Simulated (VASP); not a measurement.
Runs of VASP 6.6.1 on Ni. The structure is that of space group Im-3m (No. 229), or close to it. The cells are those of the table. This isn't the form of Ni at room conditions, which is fcc.

| task | spin | cell | k mesh | gap on the mesh (eV) | pressure (GPa) | moment (μB) | relaxed volume (Å³/atom) |
| --- | --- | --- | --- | --- | --- | --- | --- |
| relaxation of cell and atoms | off | relaxed from a = 2.353 Å, angles 109.5°, 1 atom | 22 × 22 × 22 | none | 0.0 | - | 10.03 |
| single point | off | a = 2.354 Å, angles 109.5°, 1 atom | 22 × 22 × 22 | none | -0.2 | - | - |
| relaxation of cell and atoms | collinear, ferromagnetic start | relaxed from a = 2.419 Å, angles 109.5°, 1 atom | 10 × 10 × 10 | none | -0.2 | 0.00 | 10.04 |
| single point | collinear, ferromagnetic start | a = 2.419 Å, angles 109.5°, 1 atom | 8 × 8 × 8 | none | (b) | 0.53 | - |
| single point | collinear, ferromagnetic start | a = 2.353 Å, angles 109.5°, 1 atom | 10 × 10 × 10 | none | (a) | 0.00 | - |

Alike in all rows: level LDA; potentials or basis VASP PAW LDA potentials, release 64 (Ni); cutoff (eV) 600; smearing gaussian 0.1 eV.

Problem. Estimate the missing entries.

Solution. (a) -0.1; (b) -15.3.

Caveats: some runs use coarse meshes; the moments typed at the start vanished in this run (at least some runs).

A gap of «none» marks levels without a gap at the run's occupations.

Wall time of the runs: LDA single point (3 runs), 14 to 33 s each; LDA cell relaxation (2 runs), 33 to 92 s each. They ran on one MPI rank of Intel Xeon (Emerald Rapids) or Intel Xeon 8481C. Launch command: `mpirun -np 1 vasp_std > vasp.out`. The times give a sense of scale, and aren't a controlled comparison. The hosts were shared, so the times are rough.
